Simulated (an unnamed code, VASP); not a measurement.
# Te2Mo in VASP and in the unnamed code

```
Te Mo
1.0
     3.56023    0.00000    0.00000
    -1.78012    3.08325    0.00000
     0.00000    0.00000   17.52406
Te Mo
2 1
Direct
  0.33333 0.66667 0.89786
  0.33333 0.66667 0.10214
  0.94382 0.00000 0.99429
```

Alike in both runs: task single point; functional LDA; k mesh 12 × 12 × 2; occupations gaussian, width 0.05 eV; no spin polarisation.

|  | VASP | unnamed code |
| --- | --- | --- |
| version | VASP 6.6.1 | unnamed code |
| potentials or method | VASP PAW LDA potentials, release 64 (Te, Mo_sv) | scalar-relativistic, plane waves, PAW |
| plane-wave cutoff (eV) | 520 | 420 |
| valence electrons in the cell | 26 | 46 |

|  | VASP | unnamed code | unnamed code less VASP |
| --- | --- | --- | --- |
| gap on the k mesh at the Fermi level (eV) | 0.91 | 0.92 | +0.008 |
| least direct gap on the mesh (eV) | 1.04 | 1.04 | 0.000 |
| rms of the force components (eV/Å) | 1.426 | 1.418 | -0.0077 |

LDA's correlation is that of Perdew and Zunger in VASP and of Perdew and Wang (1992) in the unnamed code. Atom by atom the forces differ by 0.026 eV/Å (rms over components). VASP's potentials hold 26 valence electrons a cell and the unnamed code's 46, so a difference there can come from the potentials and not from the codes.

Spin-orbit coupling is off throughout.

How long it took:

|  | VASP | unnamed code |
| --- | --- | --- |
| wall time | not given | 66 s |
| run on | 1 core | 1 thread |
| processor | Intel Xeon Platinum 8259CL (Skylake/Cascade Lake) | AMD EPYC 7R43 (Zen 3) |
| launch command | `mpirun -np 1 vasp_std > vasp.out` | `dft run input.yaml --threads 1 --pin off --max-ram 2560MiB --backend cpu --events-out ev --progress --plain --runs-dir out` |

Each run was timed once on a shared host, so it is rough. A time includes anything else that the run computed. The unnamed code was a development build. These times show the scale of the cost.
